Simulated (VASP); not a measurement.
The system is Ag2O.

```
CELL_PARAMETERS angstrom
4.68633 0.00000 0.00000
0.00000 4.68633 0.00000
0.00000 0.00000 4.68633
ATOMIC_POSITIONS crystal
Ag 0.75000 0.25000 0.75000
Ag 0.75000 0.75000 0.25000
Ag 0.25000 0.75000 0.75000
Ag 0.25000 0.25000 0.25000
O 0.50000 0.50000 0.50000
O 0.00000 0.00000 0.00000
```

Base run:

```yaml
Program: VASP 6.6.1
Functional: PBEsol
Potentials_or_basis: VASP PAW PBE potentials, release 64 (Ag, O)
Cutoff: 600 eV
k_mesh: 6 × 6 × 6
Occupations: fermi-dirac, width 0.05 eV
Spin: no spin polarisation
```

Its results: pressure 0.9 GPa.

Task: The run is repeated on the same cell with these changes: functional from PBEsol to PBE. What comes out?

Result: Pressure 6.7 GPa.

PBE binds less tightly than PBEsol, so the same cell stands under more pressure.

Caveats: the PAW data sets were made with another functional, which shifts forces and pressure a little (at least some runs); the cell stands under pressure (at least some runs).

Wall time of the runs with 6 atoms in the input: PBEsol single point, 2.6 min on one MPI rank of AMD EPYC 7R43 (Zen 3); PBE single point, 2.9 min on one MPI rank of Intel Xeon 8259CL. Launch command: `mpirun -np 1 vasp_std > vasp.out`. This isn't a like-for-like benchmark. The hosts were shared with other jobs.
